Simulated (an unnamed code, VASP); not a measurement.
AlGa3O6 in VASP and in the unnamed code

```
Al Ga O
1.0
     2.47199    1.42720    4.44500
    -2.47199    1.42720    4.44500
     0.00000   -2.85441    4.44500
Al Ga O
1 3 6
Direct
  0.35046 0.35046 0.35046
  0.14100 0.14100 0.14100
  0.64498 0.64498 0.64498
  0.85544 0.85544 0.85544
  0.55284 0.95671 0.24858
  0.24858 0.55284 0.95671
  0.95671 0.24858 0.55284
  0.44779 0.06609 0.73613
  0.73613 0.44779 0.06609
  0.06609 0.73613 0.44779
```

Alike in both runs: task single point; functional r2SCAN; k mesh 6 × 6 × 6; occupations gaussian, width 0.02 eV; no spin polarisation.

|  | VASP | unnamed code |
| --- | --- | --- |
| version | VASP 6.6.1 | unnamed code |
| potentials or method | VASP PAW PBE potentials, release 64 (Al, Ga_d, O) | scalar-relativistic, plane waves, PAW |
| plane-wave cutoff (eV) | 520 | 500 |
| valence electrons in the cell | 78 | 78 |

|  | VASP | unnamed code | unnamed code less VASP |
| --- | --- | --- | --- |
| gap on the k mesh at the Fermi level (eV) | 4.11 | 4.11 | +0.006 |
| least direct gap on the mesh (eV) | 4.29 | 4.30 | +0.003 |
| pressure (GPa) | -0.4 | -1.7 | -1.33 |
| traceless stress, the component that is largest in VASP (GPa) | 0.16 | 0.47 | +0.310 |
| rms of the force components (eV/Å) | 0.042 | 0.029 | -0.0129 |

VASP's potentials were made for PBE, not for r2SCAN. Atom by atom the forces differ by 0.046 eV/Å (rms over components).

Run times:

|  | VASP | unnamed code |
| --- | --- | --- |
| wall time | not given | 17 s |
| run on | 1 core | 4 threads |
| processor | Intel Xeon Platinum 8488C (Sapphire Rapids) | Arm Neoverse V1 |
| launch command | `mpirun -np 1 vasp_std > vasp.out` | `dft run input.yaml --threads 4 --pin off --max-ram 10240MiB --backend cpu --events-out ev --progress --plain --runs-dir out` |

Each time is that of a single run on a shared host, so it is rough. A time includes anything else that the run computed. The unnamed code was a development build. These times show the scale of the cost.
